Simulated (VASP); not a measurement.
Write the native input for VASP 6.6.1 that does the following.

```yaml
Task: single point
Functional: r2SCAN
Potentials_or_basis: VASP PAW PBE potentials, release 64 (Au)
Cutoff: 520 eV
k_mesh: 18 × 18 × 10
Occupations: gaussian, width 0.1 eV
Spin: no spin polarisation
Dipole_correction: no
Further_INCAR_settings: ALGO = Normal; EDIFF = 1e-06; NBANDS = 18
```

Au:

```
Au
1.0
     2.83550    0.00000    0.00000
    -1.41775    2.45562    0.00000
     0.00000    0.00000    4.69827
Au
2
Cartesian
  0.0000 1.6371 3.5237
  1.4178 0.8185 1.1746
```

This cell differs from its parent crystal: strained.

One way to write it, as run:

POSCAR

```
Au
1.0
    2.8355024458      0.0000000000      0.0000000000
   -1.4177512229      2.4556171506      0.0000000000
    0.0000000000      0.0000000000      4.6982688000
Au
2
Direct
    0.3333333333      0.6666666667      0.7500000000
    0.6666666667      0.3333333333      0.2500000000
```

INCAR.step1

```
PREC     = Accurate       # precision mode
ENCUT    = 520            # plane-wave cutoff, eV
ISMEAR   = 0              # smearing method
SIGMA    = 0.1            # smearing width, eV
LREAL    = F              # projectors in reciprocal space
LASPH    = T              # aspherical terms in the spheres
NELM     = 80             # most SCF steps
NBANDS   = 18             # bands
GGA      = PE             # functional
ALGO     = Normal         # electronic algorithm
EDIFF    = 1E-4           # SCF threshold, eV
LWAVE    = T              # write WAVECAR
LCHARG   = F              # write CHGCAR
```

INCAR.step2

```
PREC     = Accurate       # precision mode
ENCUT    = 520            # plane-wave cutoff, eV
EDIFF    = 1E-6           # SCF threshold, eV
ISMEAR   = 0              # smearing method
SIGMA    = 0.1            # smearing width, eV
LREAL    = F              # projectors in reciprocal space
LASPH    = T              # aspherical terms in the spheres
NELM     = 80             # most SCF steps
ALGO     = Normal         # electronic algorithm
ISIF     = 2              # what is computed and relaxed
LWAVE    = F              # write WAVECAR
LCHARG   = F              # write CHGCAR
METAGGA  = R2SCAN         # meta-GGA
LMIXTAU  = T            
NBANDS   = 18             # bands
ISTART   = 1
```

KPOINTS

```
Automatic mesh
0
Gamma
  18 18 10
```

Potentials or basis: VASP PAW PBE potentials, release 64 (Au).

Run with:

```console
$ cat potpaw_PBE.64/Au/POTCAR > POTCAR
$ cp INCAR.step1 INCAR
$ mpirun -np 1 vasp_std > vasp.out
$ cp INCAR.step2 INCAR
$ mpirun -np 1 vasp_std > vasp.out
```

Results of the run:

```json
{"Pressure": "13.9 GPa", "Band gap on the k mesh": "zero (bands 11 and 12 overlap by 7.70 eV)"}
```

Caveat: the cell differs from its parent crystal (strained); the cell stands under pressure; the PAW data sets were made with another functional, which shifts forces and pressure a little; spin-orbit coupling is left out, which moves the levels of the heavy elements.

Wall time 5.8 min on 1 thread of Intel(R) Xeon(R) Platinum 8488C (Sapphire Rapids), with other jobs on the host, peak memory 0.24 GiB.
